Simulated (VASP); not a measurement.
# BN (F-43m) in VASP: a series of runs, part 2 of 2

VASP 6.6.1. Earlier steps stand in the parts before.

## 3. Single point, LDA

The input, INCAR:

```
  PREC = Accurate
  ENCUT = 1330
  EDIFF = 1E-6
  ISMEAR = 0
  SIGMA = 0.02
  LREAL = F
  LASPH = T
  NELM = 120
  ALGO = Normal
  ISIF = 2
  LWAVE = F
  LCHARG = F
  GGA = CA
  NBANDS = 11
  GGA_COMPAT = F
```

The input, KPOINTS:

```
Automatic mesh
0
Gamma
  12 12 12
```

The input, POSCAR:

```
BN
1.0
    0.0000000000      1.7899407191      1.7899407191
    1.7899407191      0.0000000000      1.7899407191
    1.7899407191      1.7899407191      0.0000000000
B N
1 1
Direct
    0.0000000000      0.0000000000      0.0000000000
    0.2500000000      0.2500000000      0.2500000000
```

Potentials or basis: VASP PAW LDA potentials, release 64 (B_h, N_h).

Started as:

```bash
$ cat potpaw_LDA.64/B_h/POTCAR potpaw_LDA.64/N_h/POTCAR > POTCAR
$ mpirun -np 1 vasp_std > vasp.out
```

OUTCAR:

```text
PREC = Accurate
   ENCUT = 1330
   EDIFF = 1E-6
   ISMEAR = 0
   LREAL = F
   LASPH = T
   NELM = 120
   ISIF = 2
   GGA = CA

 ion  position               nearest neighbor table
   1  0.000  0.000  0.000-
   2  0.250  0.250  0.250-

  LATTYP: Found a face centered cubic cell.
 ALAT       =     3.5798814382

  Lattice vectors:

 A1 = (   0.0000000000,   1.7899407191,   1.7899407191)
 A2 = (   1.7899407191,   0.0000000000,   1.7899407191)
 A3 = (   1.7899407191,   1.7899407191,   0.0000000000)

Analysis of symmetry for initial positions (statically):
=====================================================================
 Subroutine PRICEL returns:
 Original cell was already a primitive cell.

 Routine SETGRP: Setting up the symmetry group for a
 face centered cubic supercell.

 Subroutine GETGRP returns: Found 24 space group operations
 (whereof 24 operations were pure point group operations)
 out of a pool of 48 trial point group operations.

The static configuration has the point symmetry T_d .

Analysis of symmetry for dynamics (positions and initial velocities):
=====================================================================
 Subroutine PRICEL returns:
 Original cell was already a primitive cell.

 Routine SETGRP: Setting up the symmetry group for a
 face centered cubic supercell.

 Subroutine GETGRP returns: Found 24 space group operations
 (whereof 24 operations were pure point group operations)
 out of a pool of 48 trial point group operations.

The dynamic configuration has the point symmetry T_d .

 Subroutine INISYM returns: Found 24 space group operations
 (whereof 24 operations are pure point group operations),
 and found     1 'primitive' translations

----------------------------------------------------------------------------------------

                                     Primitive cell

  volume of cell :      11.4695

  direct lattice vectors                    reciprocal lattice vectors
     0.000000000  1.789940719  1.789940719    -0.279338860  0.279338860  0.279338860
     1.789940719  0.000000000  1.789940719     0.279338860 -0.279338860  0.279338860
     1.789940719  1.789940719  0.000000000     0.279338860  0.279338860 -0.279338860

  length of vectors
     2.531358441  2.531358441  2.531358441     0.483829098  0.483829098  0.483829098

  position of ions in fractional coordinates (direct lattice)
     0.000000000  0.000000000  0.000000000
     0.250000000  0.250000000  0.250000000

  ion indices of the primitive-cell ions
   primitive index   ion index
                 1           1
                 2           2

----------------------------------------------------------------------------------------

 KPOINTS: Automatic mesh

Automatic generation of k-mesh.
 Grid dimensions read from file:
 generate k-points for:   12   12   12

 Generating k-lattice:

  Cartesian coordinates                     Fractional coordinates (reciprocal lattice)
    -0.023278238  0.023278238  0.023278238     0.083333333  0.000000000  0.000000000
     0.023278238 -0.023278238  0.023278238     0.000000000  0.083333333  0.000000000
     0.023278238  0.023278238 -0.023278238     0.000000000  0.000000000  0.083333333

  Length of vectors
     0.040319092  0.040319092  0.040319092

  Shift w.r.t. Gamma in fractional coordinates (k-lattice)
     0.000000000  0.000000000  0.000000000

 Subroutine IBZKPT returns following result:
 ===========================================

 Found     72 irreducible k-points:

 Following reciprocal coordinates:
            Coordinates               Weight
  0.000000  0.000000  0.000000      1.000000
  0.083333  0.000000  0.000000      8.000000
  0.166667  0.000000  0.000000      8.000000
  0.250000  0.000000  0.000000      8.000000
  0.333333  0.000000  0.000000      8.000000
  0.416667  0.000000  0.000000      8.000000
[... 16 lines left out ...]
  0.500000  0.166667  0.000000     24.000000
 -0.416667  0.166667  0.000000     24.000000
 [... further k-points ...]
   k-points           NKPTS =     72   k-points in BZ     NKDIM =     72   number of bands    NBANDS=     11
   number of dos      NEDOS =    301   number of ions     NIONS =      2
   total plane-waves  NPLWV =  27000
   dimension x,y,z NGX =    30 NGY =   30 NGZ =   30
   dimension x,y,z NGXF=    60 NGYF=   60 NGZF=   60
   ions per type =               1   1
   NGX,Y,Z   is equivalent  to a cutoff of  19.70, 19.70, 19.70 a.u.
   NGXF,Y,Z  is equivalent  to a cutoff of  39.40, 39.40, 39.40 a.u.
 SYSTEM =  unknown system
   PREC   = accura    normal or accurate (medium, high low for compatibility)
   ISTART =      0    job   : 0-new  1-cont  2-samecut
   ICHARG =      2    charge: 1-file 2-atom 10-const
   ISPIN  =      1    spin polarized calculation?
   LNONCOLLINEAR =      F non collinear calculations
   LSORBIT =      F    spin-orbit coupling
   LASPH  =      T    aspherical Exc in radial PAW
   ENCUT  = 1330.0 eV  97.75 Ry    9.89 a.u.   7.53  7.53  7.53*2*pi/ulx,y,z
   NELM   =    120;   NELMIN=  2; NELMDL= -5     # of ELM steps
   EDIFF  = 0.1E-05   stopping-criterion for ELM
   LREAL  =      F    real-space projection
   EDIFFG = 0.1E-04   stopping-criterion for IOM
   NSW    =      0    number of steps for IOM
   IBRION =     -1    ionic relax: 0-MD 1-quasi-New 2-CG
   NFREE  =      0    steps in history (QN), initial steepest desc. (CG)
   ISIF   =      2    stress and relaxation
   ISYM   =      2    0-nonsym 1-usesym 2-fastsym
   POTIM  = 0.5000    time-step for ionic-motion
   TEBEG  =    0.0;   TEEND  =   0.0 temperature during run
   PSTRESS=    0.0 pullay stress
   NELECT =       8.0000    total number of electrons
   NUPDOWN=      -1.0000    fix difference up-down
   EMIN   =  10.00;   EMAX   =-10.00  energy-range for DOS
   EFERMI =   0.00;   METHOD = LEGACY
   ISMEAR =     0;   SIGMA  =   0.02  broadening in eV -4-tet -1-fermi 0-gaus
   EFERMI_NEDOS =   21; number of points for ismear=-14 and -15
   IALGO  =     38    algorithm
   IMIX   =      4    mixing-type and parameters
     AMIX     =   0.40;   BMIX     =  1.00
     AMIX_MAG =   1.60;   BMIX_MAG =  1.00
  volume/ion in A,a.u.               =       5.73        38.70
  Fermi-wavevector in a.u.,A,eV,Ry     =   1.451854  2.743606 28.679436  2.107879
  Thomas-Fermi vector in A             =   2.569303
   LORBIT       =      0    0 simple, 1 ext, 2 COOP (PROOUT), +10 PAW based schemes
   GGA     = CA    functional components
   LHFCALC =     F    Hartree Fock is set to
   AEXX    =    0.0000 exact exchange contribution
   IVDW    =     0    specifies the selected vdW correction
   LEPSILON=     F    determine dielectric tensor
   LRPA    =     F    only Hartree local field effects (RPA)
 non-spin polarized calculation
 Gauss-broadening in eV      SIGMA  =   0.02
  energy-cutoff  :     1330.00
  volume of cell :       11.47
 maximum number of plane-waves:      1283
   NGX = 15   NGY = 15   NGZ = 15

 number of electron       8.0000000 magnetization

 Free energy of the ion-electron system (eV)
  ---------------------------------------------------
  ext. energy  EPLUGINS =         0.00000000
  ---------------------------------------------------
  free energy    TOTEN  =       -19.42114177 eV

  energy without entropy =      -19.42114177  energy(sigma->0) =      -19.42114177

 E-fermi :   9.3644     XC(G=0): -13.4110

 val. band max:        9.2633419404   @ k =   0.0000   0.0000   0.0000
 cond. band min:      13.6456773283   @ k =   0.5000   0.5000   0.0000
 fundamental gap:      4.3823353879
 Fermi energy:         9.3643598920

 k-point     1 :       0.0000    0.0000    0.0000
  band No.  band energies     occupation
      1     -11.1422      2.00000
      2       9.2633      2.00000
      3       9.2633      2.00000
      4       9.2633      2.00000
      5      18.0888      0.00000
      6      18.0888      0.00000
      7      18.0888      0.00000
      8      20.1814      0.00000
      9      34.3143      0.00000
     10      37.3996      0.00000
     11      37.3996      0.00000
[... 309 lines left out ...]
 k-point    24 :      -0.4167    0.1667    0.0000
  band No.  band energies     occupation
      1      -6.3432      2.00000
      2      -1.0072      2.00000
      3       5.0492      2.00000
      4       6.6066      2.00000
      5      18.5991      0.00000
      6      21.5836      0.00000
      7      21.8150      0.00000
      8      25.1646      0.00000
      9      30.3684      0.00000
     10      34.8056      0.00000
     11      36.2479      0.00000

 [... further k-points ...]

------------------------ aborting loop because EDIFF is reached ----------------------------------------

  FORCE on cell =-STRESS in cart. coord.  units (eV):
  Direction    XX          YY          ZZ          XY          YZ          ZX
  --------------------------------------------------------------------------------------
  -------------------------------------------------------------------------------------
  Total        0.0663846      0.0663846      0.0663846      0.0000000      0.0000000     -0.0000000
  in kB        9.2732557      9.2732557      9.2732557      0.0000000      0.0000000     -0.0000000
  external PRESSURE =       9.2732557 kB  Pullay stress =       0.0000000 kB

 VOLUME and BASIS-vectors are now :
 -----------------------------------------------------------------------------
  energy-cutoff  :     1330.00
  volume of cell :       11.47
      direct lattice vectors                 reciprocal lattice vectors
     0.000000000  1.789940719  1.789940719    -0.279338860  0.279338860  0.279338860
     1.789940719  0.000000000  1.789940719     0.279338860 -0.279338860  0.279338860
     1.789940719  1.789940719  0.000000000     0.279338860  0.279338860 -0.279338860

 POSITION                                       TOTAL-FORCE (eV/Angst)
 -----------------------------------------------------------------------------------
      0.00000      0.00000      0.00000         0.000000      0.000000      0.000000
      0.89497      0.89497      0.89497        -0.000000     -0.000000     -0.000000
 -----------------------------------------------------------------------------------
    total drift:                                0.000000      0.000000     -0.000000

  FREE ENERGIE OF THE ION-ELECTRON SYSTEM (eV)
  ---------------------------------------------------
  free  energy   TOTEN  =       -19.4211417679 eV

  energy  without entropy=      -19.4211417679  energy(sigma->0) =      -19.42114177
```

Wall time 23 s (1 thread of AMD EPYC 7R13 (Zen 3), shared host); peak memory 0.13 GiB.

Results:

```yaml
Free_energy: -19.4211 eV
Pressure: 0.9 GPa
Band_gap_on_the_k_mesh: 4.38 eV (least direct gap 8.83 eV)
```

Levels at points of the mesh, in eV from the valence-band top:
| k point | band 1 | band 2 | band 3 | band 4 | band 5 | band 6 | band 7 | band 8 | band 9 |
| --- | --- | --- | --- | --- | --- | --- | --- | --- | --- |
| (0.00, 0.00, 0.00) | -20.41 | 0.00 | 0.00 | 0.00 | 8.83 | 8.83 | 8.83 | 10.92 | 25.05 |
| (0.50, 0.00, 0.00) | -15.98 | -10.98 | -2.00 | -2.00 | 10.60 | 10.73 | 10.73 | 15.31 | 23.51 |
| (0.50, 0.50, 0.00) | -14.56 | -9.08 | -5.07 | -5.07 | 4.38 | 9.32 | 18.15 | 18.15 | 21.01 |
